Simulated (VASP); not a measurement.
# In3As (Pm-3m) in VASP: a series of runs, part 2 of 2

VASP 6.6.1.

### Step 3. Single point, PBE

This run uses another cell than the first one, of 25.40 Å³/atom.

The input, INCAR:

```
ALGO = Normal ; EDIFF = 1E-6
ENCUT = 500 ; GGA = PE
GGA_COMPAT = F ; ISIF = 2
ISMEAR = 1 ; LASPH = T
LCHARG = F ; LREAL = F
LWAVE = F ; NBANDS = 30
NELM = 120 ; PREC = Accurate
SIGMA = 0.02
```

The input, KPOINTS:

```
k-points
0
Gamma
  4 4 4
```

The input, POSCAR:

```
In3As
1.0
    4.6661107719      0.0000000000      0.0000000000
    0.0000000000      4.6661107719      0.0000000000
    0.0000000000      0.0000000000      4.6661107719
As In
1 3
Direct
    0.0000000000      0.0000000000      0.0000000000
    0.0000000000      0.5000000000      0.5000000000
    0.5000000000      0.0000000000      0.5000000000
    0.5000000000      0.5000000000      0.0000000000
```

Potentials or basis: VASP PAW PBE potentials, release 64 (As, In_d).

On the command line:

```console
cat potpaw_PBE.64/As/POTCAR potpaw_PBE.64/In_d/POTCAR > POTCAR
mpirun -np 1 vasp_std > vasp.out
```

OUTCAR:

```text
EDIFF = 1E-6
   ENCUT = 500
   GGA = PE
   ISIF = 2
   ISMEAR = 1
   LASPH = T
   LREAL = F
   NELM = 120
   PREC = Accurate

 ion  position               nearest neighbor table
   1  0.000  0.000  0.000-   2 3.30   3 3.30   4 3.30   2 3.30   3 3.30   2 3.30   4 3.30   2 3.30
                             3 3.30   4 3.30   3 3.30   4 3.30
   2  0.000  0.500  0.500-   1 3.30   3 3.30   4 3.30   1 3.30   4 3.30   1 3.30   3 3.30   1 3.30
                             3 3.30   4 3.30   4 3.30   3 3.30
   3  0.500  0.000  0.500-   1 3.30   2 3.30   4 3.30   1 3.30   4 3.30   2 3.30   4 3.30   4 3.30
                             1 3.30   2 3.30   1 3.30   2 3.30
   4  0.500  0.500  0.000-   1 3.30   2 3.30   3 3.30   2 3.30   3 3.30   1 3.30   3 3.30   3 3.30
                             1 3.30   2 3.30   2 3.30   1 3.30

  LATTYP: Found a simple cubic cell.
 ALAT       =     4.6661107719

  Lattice vectors:

 A1 = (   4.6661107719,   0.0000000000,   0.0000000000)
 A2 = (   0.0000000000,   4.6661107719,   0.0000000000)
 A3 = (   0.0000000000,   0.0000000000,   4.6661107719)

Analysis of symmetry for initial positions (statically):
=====================================================================
 Subroutine PRICEL returns:
 Original cell was already a primitive cell.

 Routine SETGRP: Setting up the symmetry group for a
 simple cubic supercell.

 Subroutine GETGRP returns: Found 48 space group operations
 (whereof 48 operations were pure point group operations)
 out of a pool of 48 trial point group operations.

The static configuration has the point symmetry O_h .

Analysis of symmetry for dynamics (positions and initial velocities):
=====================================================================
 Subroutine PRICEL returns:
 Original cell was already a primitive cell.

[... 112 lines left out ...]
   EFERMI_NEDOS =   21; number of points for ismear=-14 and -15
   IALGO  =     38    algorithm
   IMIX   =      4    mixing-type and parameters
     AMIX     =   0.40;   BMIX     =  1.00
     AMIX_MAG =   1.60;   BMIX_MAG =  1.00
  volume/ion in A,a.u.               =      25.40       171.40
  Fermi-wavevector in a.u.,A,eV,Ry     =   1.238618  2.340648 20.873708  1.534174
  Thomas-Fermi vector in A             =   2.373136
   LORBIT       =      0    0 simple, 1 ext, 2 COOP (PROOUT), +10 PAW based schemes
   GGA     = PE    functional components
   LHFCALC =     F    Hartree Fock is set to
   AEXX    =    0.0000 exact exchange contribution
   IVDW    =     0    specifies the selected vdW correction
   LEPSILON=     F    determine dielectric tensor
   LRPA    =     F    only Hartree local field effects (RPA)
 non-spin polarized calculation
 Methfessel and Paxton  Order N= 1 SIGMA  =   0.02
  energy-cutoff  :      500.00
  volume of cell :      101.59
 maximum number of plane-waves:      2612
 NGX is ok and might be reduce to    36

 number of electron      43.9999969 magnetization

 Free energy of the ion-electron system (eV)
  ---------------------------------------------------
  ext. energy  EPLUGINS =         0.00000000
  ---------------------------------------------------
  free energy    TOTEN  =       -11.99398700 eV

  energy without entropy =      -11.99378081  energy(sigma->0) =      -11.99391827

 E-fermi :   7.0100     XC(G=0): -10.1652

 val. band max:        6.9343087075   @ k =   0.2500   0.0000   0.0000
 cond. band min:       7.0153767562   @ k =   0.2500   0.2500   0.2500
 fundamental gap:      0.0810680487
 Fermi energy:         7.0099766375

 k-point     1 :       0.0000    0.0000    0.0000
  band No.  band energies     occupation
      1      -8.0494      2.00000
      2      -8.0379      2.00000
      3      -8.0379      2.00000
      4      -8.0379      2.00000
      5      -7.8649      2.00000
      6      -7.8649      2.00000
[... 319 lines left out ...]
     29      15.8099      0.00000
     30      15.8100      0.00000

------------------------ aborting loop because EDIFF is reached ----------------------------------------

  FORCE on cell =-STRESS in cart. coord.  units (eV):
  Direction    XX          YY          ZZ          XY          YZ          ZX
  --------------------------------------------------------------------------------------
  -------------------------------------------------------------------------------------
  Total       -0.0174756     -0.0174756     -0.0174756      0.0000000      0.0000000      0.0000000
  in kB       -0.2755988     -0.2755988     -0.2755988      0.0000000      0.0000000      0.0000000
  external PRESSURE =      -0.2755988 kB  Pullay stress =       0.0000000 kB

 VOLUME and BASIS-vectors are now :
 -----------------------------------------------------------------------------
  energy-cutoff  :      500.00
  volume of cell :      101.59
      direct lattice vectors                 reciprocal lattice vectors
     4.666110772  0.000000000  0.000000000     0.214311243  0.000000000  0.000000000
     0.000000000  4.666110772  0.000000000     0.000000000  0.214311243  0.000000000
     0.000000000  0.000000000  4.666110772     0.000000000  0.000000000  0.214311243

 POSITION                                       TOTAL-FORCE (eV/Angst)
 -----------------------------------------------------------------------------------
      0.00000      0.00000      0.00000         0.000000      0.000000      0.000000
      0.00000      2.33306      2.33306         0.000000      0.000000      0.000000
      2.33306      0.00000      2.33306         0.000000      0.000000      0.000000
      2.33306      2.33306      0.00000         0.000000      0.000000      0.000000
 -----------------------------------------------------------------------------------
    total drift:                                0.000000      0.000000      0.000000

  FREE ENERGIE OF THE ION-ELECTRON SYSTEM (eV)
  ---------------------------------------------------
  free  energy   TOTEN  =       -11.9939869983 eV

  energy  without entropy=      -11.9937808129  energy(sigma->0) =      -11.99391827
```

OSZICAR:

```text
N       E                     dE             d eps       ncg     rms          rms(c)
DAV:   1     0.386484613592E+03    0.38648E+03   -0.20786E+04   606   0.186E+03
DAV:   2     0.263772148021E+02   -0.36011E+03   -0.35229E+03   600   0.442E+02
DAV:   3    -0.107110718090E+02   -0.37088E+02   -0.36373E+02   758   0.158E+02
DAV:   4    -0.121383095643E+02   -0.14272E+01   -0.14247E+01   702   0.328E+01
DAV:   5    -0.122030304279E+02   -0.64721E-01   -0.64718E-01   876   0.594E+00    0.414E+00
DAV:   6    -0.120078199063E+02    0.19521E+00   -0.59305E-01   794   0.659E+00    0.232E+00
DAV:   7    -0.119975603377E+02    0.10260E-01   -0.77739E-02   796   0.191E+00    0.793E-01
DAV:   8    -0.119943244715E+02    0.32359E-02   -0.67881E-03   746   0.502E-01    0.170E-01
DAV:   9    -0.119940495714E+02    0.27490E-03   -0.27623E-03   804   0.296E-01    0.106E-01
DAV:  10    -0.119939818804E+02    0.67691E-04   -0.38910E-04   808   0.181E-01    0.429E-02
DAV:  11    -0.119939894952E+02   -0.76148E-05   -0.44282E-05   742   0.373E-02    0.642E-03
DAV:  12    -0.119939868670E+02    0.26282E-05   -0.23003E-06   518   0.147E-02    0.339E-03
DAV:  13    -0.119939869983E+02   -0.13132E-06   -0.35430E-07   438   0.567E-03
   1 F= -.11993987E+02 E0= -.11993918E+02  d E =-.206185E-03
```

Run time: 33 s. Hardware: 1 thread of Intel Xeon 8481C, shared host; peak memory 0.21 GiB.

Results:

| Item | Value |
| --- | --- |
| Free energy | -11.9940 eV |
| Pressure | 0.0 GPa |
| Band gap on the k mesh | zero (bands 22 and 23 overlap by 3.83 eV) |

Caveat: spin-orbit coupling is left out, which moves the levels of the heavy elements.

The gap in the log of VASP goes by the Fermi energy; the results here count the filled bands.